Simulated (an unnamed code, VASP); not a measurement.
**BeAu3 in VASP and in the unnamed code**

File POSCAR:

```
BeAu3
1.0
    4.0117100000      0.0000000000      0.0000000000
    0.0000000000      4.0117100000      0.0000000000
    0.0000000000      0.0000000000      4.0117100000
Be Au
1 3
Direct
    0.0082800000      0.0082200000      0.0159900000
    0.0058045948      0.4922200000      0.4986800000
    0.4864400000      0.0000200000      0.4732900000
    0.4817100000      0.4784800000      0.0190700000
```

Contents of INCAR.step1:

```
  ALGO = Normal
  EDIFF = 1E-4
  ENCUT = 520
  GGA = PE
  ISMEAR = 1
  LASPH = T
  LCHARG = F
  LREAL = F
  LWAVE = T
  NBANDS = 26
  NELM = 80
  PREC = Accurate
  SIGMA = 0.1
```

File INCAR.step2:

```
  ALGO = Normal
  EDIFF = 1E-7
  ENCUT = 520
  ISIF = 2
  ISMEAR = 1
  ISTART = 1
  LASPH = T
  LCHARG = F
  LMIXTAU = T
  LREAL = F
  LWAVE = F
  METAGGA = R2SCAN
  NBANDS = 26
  NELM = 80
  PREC = Accurate
  SIGMA = 0.1
```

Contents of KPOINTS:

```
k-points
0
Gamma
  4 4 4
```

Input for the unnamed code:

```yaml
crystal:
  lattice:
    - [4.01171, 0.0, 0.0]
    - [0.0, 4.01171, 0.0]
    - [0.0, 0.0, 4.01171]
  atoms:
    - { symbol: Be, position: [0.00828, 0.00822, 0.01599] }
    - { symbol: Au, position: [0.0058045947737997, 0.49222, 0.49868] }
    - { symbol: Au, position: [0.48644, 2.0e-05, 0.47329] }
    - { symbol: Au, position: [0.48171, 0.47848, 0.01907] }
basis:
  ecutwfc: 650.0
  xc_grid: 2
kpoints:
  mp_grid:
    grid: [4, 4, 4]
hamiltonian:
  xc: r2scan
scf:
  convergence:
    dr2_threshold: 1.0e-09
  occupations:
    method: methfessel_paxton
output:
  forces: true
  stress: true
```

Alike in both runs: task single point; functional r2SCAN; k mesh 4 × 4 × 4; no spin polarisation.

```csv
,VASP,unnamed code
version,VASP 6.6.1,unnamed code
potentials or method,"VASP PAW PBE potentials, release 64 (Be, Au), cutoff 520 eV","plane waves, PAW"
occupations,"methfessel-paxton of order 1, width 0.1 eV",methfessel-paxton of order 1
valence electrons in the cell,35,59
```

The unnamed code gave:

| Item | Value |
| --- | --- |
| pressure (GPa) | -1.7 |
| traceless stress, the component that is largest in VASP (GPa) | -1.43 |
| rms of the force components (eV/Å) | 0.736 |

Q: Estimate VASP's values.

A: Pressure (GPa): -1.5; traceless stress, the component that is largest in VASP (GPa): -1.43; rms of the force components (eV/Å): 0.743.

VASP's potentials were made for PBE, not for r2SCAN. Atom by atom the forces differ by 0.007 eV/Å (rms over components). VASP's potentials hold 35 valence electrons a cell and the unnamed code's 59, so a difference there can come from the potentials and not from the codes. The unnamed code's warnings: stress scf threshold loose.

The k mesh is coarse, so the values compare programs but aren't converged. Spin-orbit coupling is off throughout.
